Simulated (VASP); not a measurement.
Here is a VASP 6.6.1 calculation.

INCAR

```
ALGO = Normal
EDIFF = 1E-6
ENCUT = 500
GGA = PS
GGA_COMPAT = False
ISIF = 2
ISMEAR = 0
IVDW = 12
LASPH = True
LCHARG = False
LREAL = False
LWAVE = False
NBANDS = 38
NELM = 120
PREC = Accurate
SIGMA = 0.15
```

File KPOINTS:

```
k-points
0
Gamma
  8 6 6
```

The input POSCAR:

```
InSb3
1.0
   -4.6518153976      0.0000000000      0.0000000000
    0.0000000000      4.6518153976      4.6518153976
    0.0000000000      4.6518153976     -4.6518153976
In Sb
2 6
Direct
    0.0000000000     -0.0166466692      0.0166466692
    0.0000000000      0.5166466692      0.4833533308
    0.5000000000      0.2373705220      0.7373705220
    0.5000000000      0.7626294780      0.2626294780
    0.0000000000      0.4828024130     -0.0171975870
    0.0000000000      0.0171975870      0.5171975870
    0.5000000000      0.2626294780      0.2373705220
    0.5000000000      0.7373705220      0.7626294780
```

Potentials or basis: VASP PAW PBE potentials, release 64 (In_d, Sb).

Launch:

```bash
$ cat potpaw_PBE.64/In_d/POTCAR potpaw_PBE.64/Sb/POTCAR > POTCAR
$ mpirun -np 1 vasp_std > vasp.out
```

Q: Estimate the pressure.

A: 0.0 GPa.

Q: What does it give for the band gap on the k mesh?

A: Zero (bands 28 and 29 overlap by 2.00 eV).

Forces on the atoms (eV/Å):
```
In   0.000 -0.006  0.031
In   0.000 -0.006 -0.031
Sb   0.000  0.065  0.000
Sb   0.000  0.033  0.000
Sb   0.000  0.016  0.000
Sb   0.000 -0.091  0.000
Sb   0.000 -0.005  0.009
Sb   0.000 -0.005 -0.009
```

Caveat: the cell differs from its parent crystal (atoms displaced along several vibrational modes); the PAW data sets were made with another functional, which shifts forces and pressure a little; spin-orbit coupling is left out, which moves the levels of the heavy elements.

The PBEsol+D3(BJ) single point behind this (8 atoms in its input) took 8.5 min (wall time) on one MPI rank of virtual AMD Turin. The host was shared, so the time is rough.
